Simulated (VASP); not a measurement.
Input of a VASP 6.6.1 run:

File INCAR:

```
PREC     = Accurate       # precision mode
ENCUT    = 400            # plane-wave cutoff, eV
EDIFF    = 1E-6           # SCF threshold, eV
ISMEAR   = 0              # smearing method
SIGMA    = 0.05           # smearing width, eV
LREAL    = F              # projectors in reciprocal space
LASPH    = T              # aspherical terms in the spheres
NELM     = 120            # most SCF steps
ALGO     = Normal         # electronic algorithm
ISIF     = 2              # what is computed and relaxed
LWAVE    = F              # write WAVECAR
LCHARG   = F              # write CHGCAR
LDIPOL   = T            
IDIPOL   = 3            
DIPOL    = 0.5 0.5 0.380
GGA      = PE             # functional
IVDW     = 12             # dispersion correction
NBANDS   = 26             # bands
GGA_COMPAT= F            
NELMDL   = -8
```

Contents of KPOINTS:

```
regular mesh
0
Gamma
  6 6 1
```

File POSCAR:

```
InAs
1.0
    4.3353559979      0.0000000000      0.0000000000
   -2.1676779990      3.7545284287      0.0000000000
    0.0000000000      0.0000000000     18.8390615430
In As
2 2
Direct
    0.3333333333      0.6666666667      0.2744048986
    0.0000000000      1.0000000000      0.5201459489
    0.6666666667      0.3333333333      0.2388654015
    0.3333333333      0.6666666667      0.4846064519
```

Potentials or basis: VASP PAW PBE potentials, release 64 (In_d, As).

The run is started by

```sh
$ cat potpaw_PBE.64/In_d/POTCAR potpaw_PBE.64/As/POTCAR > POTCAR
$ mpirun -np 1 vasp_std > vasp.out
```

Question: Estimate the dispersion energy per atom.

Answer: -0.176 eV.

Question: Estimate the band gap on the k mesh.

Answer: 0.05 eV.

Question: Predict the largest force.

Answer: 0.278 eV/Å.

Forces on the atoms (eV/Å):
```
In   0.000  0.000  0.278
In   0.000  0.000 -0.089
As   0.000  0.000 -0.034
As   0.000  0.000 -0.155
```

Caveat: semilocal functionals underestimate gaps, and a narrow one can read as zero; spin-orbit coupling is left out, which moves the levels of the heavy elements.

The PBE+D3(BJ) single point behind this (4 atoms in its input) took 2 min of wall time on one MPI rank of Intel Xeon (Emerald Rapids). The host was shared, so the time is rough.
